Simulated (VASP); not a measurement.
# Ca (I4_1/amd) in VASP: notebook, part 2 of 2

VASP 6.6.1. Earlier steps stand in the parts before.

### 3 Single point, PBE

This run uses another cell than the first one, of 44.13 Å³/atom.

Input file INCAR:

```
SYSTEM = Ca
PREC = Accurate
ENCUT = 520
EDIFF = 1E-6
ISMEAR = 0
SIGMA = 0.1
LREAL = .FALSE.
LASPH = .TRUE.
NELM = 100
ALGO = Normal
ISIF = 2
LWAVE = .FALSE.
LCHARG = .TRUE.
GGA = PE
LELF = .TRUE.
LVHAR = .TRUE.
NBANDS = 39
```

Input file KPOINTS:

```
Automatic mesh
0
G
  8 8 8
  0 0 0
```

Input file POSCAR:

```
Ca
1.0
   -3.6104117269      3.6104117269      5.0779245820
    3.6104117269     -3.6104117269      5.0779245820
    3.6104117269      3.6104117269     -5.0779245820
Ca
6
Direct
    0.0000000000      0.0000000000      0.0000000000
    0.7500000000      0.2500000000      0.5000000000
    0.3750000000      0.6250000000      0.7500000000
    0.3750000000      0.1250000000      0.7500000000
    0.3750000000      0.6250000000      0.2500000000
    0.8750000000      0.6250000000      0.2500000000
```

Potentials or basis: VASP PAW PBE potentials, release 64 (Ca_sv).

Started as:

```bash
cat potpaw_PBE.64/Ca_sv/POTCAR > POTCAR
mpirun -np 1 vasp_std > vasp.out
```

OUTCAR:

```text
SYSTEM = Ca
   PREC = Accurate
   ENCUT = 520
   EDIFF = 1E-6
   ISMEAR = 0
   LREAL = .FALSE.
   LASPH = .TRUE.
   NELM = 100
   ISIF = 2
   GGA = PE

 ion  position               nearest neighbor table
   1  0.000  0.000  0.000-
   2  0.750  0.250  0.500-
   3  0.375  0.625  0.750-
   4  0.375  0.125  0.750-
   5  0.375  0.625  0.250-
   6  0.875  0.625  0.250-

  LATTYP: Found a body centered tetragonal cell.
 ALAT       =     7.2208234538
 C/A-ratio  =     1.4064668980

  Lattice vectors:

 A1 = (  -3.6104117269,   3.6104117269,   5.0779245820)
 A2 = (   3.6104117269,  -3.6104117269,   5.0779245820)
 A3 = (   3.6104117269,   3.6104117269,  -5.0779245820)

Analysis of symmetry for initial positions (statically):
=====================================================================
 Subroutine PRICEL returns:
 Original cell was already a primitive cell.

 Routine SETGRP: Setting up the symmetry group for a
 body centered tetragonal supercell.

 Subroutine GETGRP returns: Found 16 space group operations
 (whereof  8 operations were pure point group operations)
 out of a pool of 16 trial point group operations.

The static configuration has the point symmetry D_2d.
 The point group associated with its full space group is D_4h.

Analysis of symmetry for dynamics (positions and initial velocities):
=====================================================================
 Subroutine PRICEL returns:
 Original cell was already a primitive cell.

 Routine SETGRP: Setting up the symmetry group for a
 body centered tetragonal supercell.

 Subroutine GETGRP returns: Found 16 space group operations
 (whereof  8 operations were pure point group operations)
 out of a pool of 16 trial point group operations.

The dynamic configuration has the point symmetry D_2d.
 The point group associated with its full space group is D_4h.

 Subroutine INISYM returns: Found 16 space group operations
 (whereof  8 operations are pure point group operations),
 and found     1 'primitive' translations

----------------------------------------------------------------------------------------

                                     Primitive cell

  volume of cell :     264.7645

  direct lattice vectors                    reciprocal lattice vectors
    -3.610411727  3.610411727  5.077924582     0.000000000  0.138488360  0.098465425
     3.610411727 -3.610411727  5.077924582     0.138488360  0.000000000  0.098465425
     3.610411727  3.610411727 -5.077924582     0.138488360  0.138488360  0.000000000

  length of vectors
     7.201073790  7.201073790  7.201073790     0.169924883  0.169924883  0.195852117

  position of ions in fractional coordinates (direct lattice)
     0.000000000  0.000000000  0.000000000
     0.750000000  0.250000000  0.500000000
     0.375000000  0.625000000  0.750000000
     0.375000000  0.125000000  0.750000000
     0.375000000  0.625000000  0.250000000
     0.875000000  0.625000000  0.250000000

  ion indices of the primitive-cell ions
[... 29 lines left out ...]
 Subroutine IBZKPT returns following result:
 ===========================================

 Found     59 irreducible k-points:

 Following reciprocal coordinates:
            Coordinates               Weight
  0.000000  0.000000  0.000000      1.000000
  0.125000 -0.000000  0.000000      8.000000
  0.250000 -0.000000  0.000000      8.000000
  0.375000 -0.000000  0.000000      8.000000
  0.500000 -0.000000  0.000000      4.000000
  0.125000  0.125000  0.000000      8.000000
[... 16 lines left out ...]
  0.250000  0.125000  0.125000     16.000000
  0.375000  0.125000  0.125000      8.000000
 [... further k-points ...]
   k-points           NKPTS =     59   k-points in BZ     NKDIM =     59   number of bands    NBANDS=     39
   number of dos      NEDOS =    301   number of ions     NIONS =      6
   total plane-waves  NPLWV = 157464
   dimension x,y,z NGX =    54 NGY =   54 NGZ =   54
   dimension x,y,z NGXF=   108 NGYF=  108 NGZF=  108
   ions per type =               6
   NGX,Y,Z   is equivalent  to a cutoff of  12.47, 12.47, 12.47 a.u.
   NGXF,Y,Z  is equivalent  to a cutoff of  24.93, 24.93, 24.93 a.u.
 SYSTEM =  Ca
   PREC   = accura    normal or accurate (medium, high low for compatibility)
   ISTART =      0    job   : 0-new  1-cont  2-samecut
   ICHARG =      2    charge: 1-file 2-atom 10-const
   ISPIN  =      1    spin polarized calculation?
   LNONCOLLINEAR =      F non collinear calculations
   LSORBIT =      F    spin-orbit coupling
   LASPH  =      T    aspherical Exc in radial PAW
   ENCUT  =  520.0 eV  38.22 Ry    6.18 a.u.  13.39 13.39 13.39*2*pi/ulx,y,z
   NELM   =    100;   NELMIN=  2; NELMDL= -5     # of ELM steps
   EDIFF  = 0.1E-05   stopping-criterion for ELM
   LREAL  =      F    real-space projection
   EDIFFG = 0.1E-04   stopping-criterion for IOM
   NSW    =      0    number of steps for IOM
   IBRION =     -1    ionic relax: 0-MD 1-quasi-New 2-CG
   NFREE  =      0    steps in history (QN), initial steepest desc. (CG)
   ISIF   =      2    stress and relaxation
   ISYM   =      2    0-nonsym 1-usesym 2-fastsym
   POTIM  = 0.5000    time-step for ionic-motion
   TEBEG  =    0.0;   TEEND  =   0.0 temperature during run
   PSTRESS=    0.0 pullay stress
   NELECT =      60.0000    total number of electrons
   NUPDOWN=      -1.0000    fix difference up-down
   EMIN   =  10.00;   EMAX   =-10.00  energy-range for DOS
   EFERMI =   0.00;   METHOD = LEGACY
   ISMEAR =     0;   SIGMA  =   0.10  broadening in eV -4-tet -1-fermi 0-gaus
   EFERMI_NEDOS =   21; number of points for ismear=-14 and -15
   IALGO  =     38    algorithm
   IMIX   =      4    mixing-type and parameters
     AMIX     =   0.40;   BMIX     =  1.00
     AMIX_MAG =   1.60;   BMIX_MAG =  1.00
  volume/ion in A,a.u.               =      44.13       297.79
  Fermi-wavevector in a.u.,A,eV,Ry     =   0.998095  1.886127 13.554046  0.996194
  Thomas-Fermi vector in A             =   2.130296
   LORBIT       =      0    0 simple, 1 ext, 2 COOP (PROOUT), +10 PAW based schemes
   GGA     = PE    functional components
   LHFCALC =     F    Hartree Fock is set to
   AEXX    =    0.0000 exact exchange contribution
   IVDW    =     0    specifies the selected vdW correction
   LEPSILON=     F    determine dielectric tensor
   LRPA    =     F    only Hartree local field effects (RPA)
 non-spin polarized calculation
 Gauss-broadening in eV      SIGMA  =   0.10
  energy-cutoff  :      520.00
  volume of cell :      264.76
 maximum number of plane-waves:      7155
 NGX is ok and might be reduce to    54

 number of electron      59.9999997 magnetization

 Free energy of the ion-electron system (eV)
  ---------------------------------------------------
  ext. energy  EPLUGINS =         0.00000000
  ---------------------------------------------------
  free energy    TOTEN  =       -11.06792179 eV

  energy without entropy =      -11.02557475  energy(sigma->0) =      -11.04674827

 E-fermi :   1.8471     XC(G=0):  -7.5749

 val. band max:        1.8427126964   @ k =   0.2500  -0.0000   0.0000
 cond. band min:       1.8517643145   @ k =  -0.1250   0.3750   0.1250
 fundamental gap:      0.0090516181
 Fermi energy:         1.8470695709

 k-point     1 :       0.0000    0.0000    0.0000
  band No.  band energies     occupation
      1     -40.5838      2.00000
      2     -40.5823      2.00000
      3     -40.1473      2.00000
      4     -40.1210      2.00000
      5     -40.1210      2.00000
      6     -40.1205      2.00000
[... 997 lines left out ...]
     38       3.1417      0.00000
     39       3.1608      0.00000

 [... further k-points ...]

------------------------ aborting loop because EDIFF is reached ----------------------------------------

  FORCE on cell =-STRESS in cart. coord.  units (eV):
  Direction    XX          YY          ZZ          XY          YZ          ZX
  --------------------------------------------------------------------------------------
  -------------------------------------------------------------------------------------
  Total        0.0039005      0.0039005      0.0936978      0.0000000      0.0000000      0.0000000
  in kB        0.0236034      0.0236034      0.5669962      0.0000000      0.0000000      0.0000000
  external PRESSURE =       0.2047343 kB  Pullay stress =       0.0000000 kB

 VOLUME and BASIS-vectors are now :
 -----------------------------------------------------------------------------
  energy-cutoff  :      520.00
  volume of cell :      264.76
      direct lattice vectors                 reciprocal lattice vectors
    -3.610411727  3.610411727  5.077924582     0.000000000  0.138488360  0.098465425
     3.610411727 -3.610411727  5.077924582     0.138488360  0.000000000  0.098465425
     3.610411727  3.610411727 -5.077924582     0.138488360  0.138488360  0.000000000

 POSITION                                       TOTAL-FORCE (eV/Angst)
 -----------------------------------------------------------------------------------
      0.00000      0.00000      0.00000        -0.000000      0.000000     -0.000000
      0.00000      3.61041      2.53896         0.000000     -0.000000      0.000000
      3.61041      1.80521      1.26948         0.000000     -0.000000      0.000000
      1.80521      3.61041     -1.26948         0.000000     -0.000000      0.000000
      1.80521     -0.00000      3.80844        -0.000000     -0.000000      0.000000
      0.00000      1.80521      6.34741        -0.000000     -0.000000      0.000000
 -----------------------------------------------------------------------------------
    total drift:                                0.000000     -0.000000      0.000000

  FREE ENERGIE OF THE ION-ELECTRON SYSTEM (eV)
  ---------------------------------------------------
  free  energy   TOTEN  =       -11.0679217947 eV

  energy  without entropy=      -11.0255747463  energy(sigma->0) =      -11.04674827
```

stdout:

```text
POSCAR found type information on POSCAR Ca
 POSCAR found :  1 types and       6 ions
 scaLAPACK will be used
 LDA part: xc-table for (Slater+PW92), standard interpolation
 POSCAR, INCAR and KPOINTS ok, starting setup
 FFT: planning ... GRIDC
 FFT: planning ... GRID_SOFT
 FFT: planning ... GRID
 WAVECAR not read
 entering main loop
```

Wall time 9.4 min (1 thread of Intel Xeon Platinum 8488C (Sapphire Rapids), shared host); peak memory 0.68 GiB.

What came out:

| Property | Result |
| --- | --- |
| Free energy | -11.0679 eV |
| Pressure | 0.0 GPa |
| Band gap on the k mesh | zero (bands 30 and 31 overlap by 0.22 eV) |

### 4 Single point, PBE

This run uses another cell than the first one, of 44.13 Å³/atom.

Input file INCAR:

```
ALGO = Normal
EDIFF = 1E-6
ENCUT = 520
GGA = PE
ISIF = 2
ISMEAR = 0
LASPH = T
LCHARG = T
LELF = T
LREAL = F
LVHAR = T
LWAVE = F
NBANDS = 39
NELM = 100
PREC = Accurate
SIGMA = 0.1
```

Input file KPOINTS:

```
k-points
0
Gamma
  8 8 8
```

POSCAR is that of step 3.

Started as:

```bash
cat potpaw_PBE.64/Ca_sv/POTCAR > POTCAR
mpirun -np 1 vasp_std > vasp.out
```

Wall time 9.2 min (1 thread of Intel Xeon Platinum 8488C (Sapphire Rapids), shared host); peak memory 0.68 GiB.

The run converged. Its results:

```
Free energy            : -11.0679 eV
Pressure               : 0.0 GPa
Band gap on the k mesh : zero (bands 30 and 31 overlap by 0.22 eV)
```

Levels at points of the mesh, in eV from the Fermi level:
| k point | band 27 | band 28 | band 29 | band 30 | band 31 | band 32 | band 33 | band 34 |
| --- | --- | --- | --- | --- | --- | --- | --- | --- |
| (0.00, 0.00, 0.00) | -0.41 | -0.41 | -0.41 | 0.13 | 0.13 | 0.14 | 0.14 | 0.14 |
| (0.50, 0.00, 0.00) | -0.68 | -0.62 | -0.61 | -0.26 | -0.09 | -0.07 | 0.32 | 0.85 |
| (0.50, 0.50, 0.00) | -1.27 | -1.27 | -0.98 | -0.98 | 0.62 | 0.62 | 0.63 | 0.63 |
| (0.50, 0.50, 0.50) | -1.28 | -1.28 | -1.00 | -1.00 | 0.62 | 0.62 | 0.63 | 0.63 |
